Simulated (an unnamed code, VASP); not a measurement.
# TaN in VASP and in the unnamed code

```
CELL_PARAMETERS angstrom
2.91690 0.00000 0.00000
-1.45845 2.52611 0.00000
0.00000 0.00000 5.91423
ATOMIC_POSITIONS crystal
Ta 0.98021 0.96041 0.00000
Ta 0.01979 0.03959 0.50000
N 0.33333 0.66667 0.25000
N 0.66667 0.33333 0.75000
```

Change from the starting cell: mode 4 frozen in at +0.000 Å and mode 5 at -0.100 Å (largest displacements).

Alike in both runs: task single point; functional PBE; k mesh 15 × 15 × 8; occupations gaussian, width 0.15 eV; no spin polarisation.

|  | VASP | unnamed code |
| --- | --- | --- |
| version | VASP 6.6.1 | unnamed code |
| potentials or method | VASP PAW PBE potentials, release 64 (Ta_pv, N) | scalar-relativistic, plane waves, PAW |
| plane-wave cutoff (eV) | 520 | 520 |
| valence electrons in the cell | 32 | 36 |

VASP gave:

- gap on the k mesh at the Fermi level (eV): none
- pressure (GPa): 2.3
- traceless stress, the component that is largest in VASP (GPa): 0.89
- rms of the force components (eV/Å): 0.535

Problem. Estimate the unnamed code's values.

Solution. gap on the k mesh at the Fermi level (eV): none; pressure (GPa): 1.5; traceless stress, the component that is largest in VASP (GPa): 0.79; rms of the force components (eV/Å): 0.533.

Atom by atom the forces differ by 0.003 eV/Å (rms over components). A gap of «none» marks a metal or a gap that the smearing closes. VASP's potentials hold 32 valence electrons a cell and the unnamed code's 36, so a difference there can come from the potentials and not from the codes.

Neither program's run includes spin-orbit coupling.

How long it took:

|  | VASP | unnamed code |
| --- | --- | --- |
| wall time | not given | 42 s |
| run on | 1 core | 2 threads |
| processor | Intel Xeon Platinum 8488C (Sapphire Rapids) | Arm Neoverse N1 |
| launch command | `mpirun -np 1 vasp_std > vasp.out` | `dft run input.yaml --threads 2 --pin off --max-ram 4096MiB --backend cpu --events-out ev --progress --plain --runs-dir out` |

Each run was timed once on a host shared with other jobs, which can slow it. A time includes anything else that the run computed. The unnamed code was a development build. These times show the scale of the cost.
